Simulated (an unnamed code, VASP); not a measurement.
ZnSnN2 in VASP and in the unnamed code

Contents of INCAR:

```
SYSTEM = ZnSnN2
  PREC = Accurate
  ENCUT = 600
  EDIFF = 1E-7
  ISMEAR = 0
  SIGMA = 0.15
  LREAL = .False.
  LASPH = .True.
  NELM = 120
  ALGO = Normal
  ISIF = 3
  LWAVE = .False.
  LCHARG = .False.
  GGA = PE
  IBRION = 2
  NSW = 36
  EDIFFG = -0.08
  GGA_COMPAT = .False.
  NELMIN = 4
```

Contents of KPOINTS:

```
Automatic mesh
0
Gamma
  3 3 4
  0 0 0
```

File POSCAR:

```
ZnSnN2
1.0
    4.6204961000      0.0000000000      0.0000000000
    0.0000000000      4.6204961000      0.0000000000
    0.0000000000      0.0000000000      3.6352446400
Zn Sn N
1 1 2
Direct
    0.0000000000      0.0000000000      0.5000000000
    0.5000000000      0.5000000000      0.0000000000
    0.5000000000      0.0000000000      0.5000000000
    0.0000000000      0.5000000000      0.5000000000
```

Input for the unnamed code:

```yaml
crystal:
  lattice:
    - [4.6204961, 0.0, 0.0]
    - [0.0, 4.6204961, 0.0]
    - [0.0, 0.0, 3.63524464]
  atoms:
    - { symbol: Zn, position: [0.0, 0.0, 0.5] }
    - { symbol: Sn, position: [0.5, 0.5, 0.0] }
    - { symbol: "N", position: [0.5, 0.0, 0.5] }
    - { symbol: "N", position: [0.0, 0.5, 0.5] }
basis:
  ecutwfc: 420
kpoints:
  mp_grid: { grid: [3, 3, 4] }
hamiltonian:
  xc: pbe
scf:
  occupations: { method: gaussian, width: 0.15 }
  lower_state_search: "off"
output:
  forces: true
  stress: true
  eigenvalues: true
relax:
  adjacent_minimum: "off"
  f_tol: 0.08
  max_steps: 16
  cell: { stress_tol: 0.8 }
```

Alike in both runs: task relaxation of cell and atoms; functional PBE; k mesh 3 × 3 × 4; occupations gaussian, width 0.15 eV; no spin polarisation.

|  | VASP | unnamed code |
| --- | --- | --- |
| version | VASP 6.6.1 | unnamed code |
| potentials or method | VASP PAW PBE potentials, release 64 (Zn, Sn_d, N) | scalar-relativistic, plane waves, PAW |
| plane-wave cutoff (eV) | 600 | 420 |
| valence electrons in the cell | 36 | 36 |

```csv
,VASP,unnamed code,unnamed code less VASP
"gap on the k mesh at the Fermi level, each at its own relaxed structure (eV)",none,none,-
relaxed volume (Å³/atom),12.89,12.87,-0.026
relaxed length of the cell vector where the two differ most in proportion (Å),3.263,3.251,-0.0119
```

A gap of «none» marks a metal or a gap that the smearing closes.

The k mesh is coarse, so the values compare programs but aren't converged. Noted on VASP's run: the volume moved by over 15 %.

How long it took:

- unnamed code: 13 s of wall time on 1 thread of an Intel Xeon Platinum 8259CL (Skylake/Cascade Lake), started by `dft run input.yaml --threads 1 --pin off --max-ram 2560MiB --backend cpu --events-out ev --progress --plain --runs-dir out`.

Each run was timed once on a shared host, so it is rough. The unnamed code's time covers its whole relaxation, of 7 steps. The unnamed code was a development build.
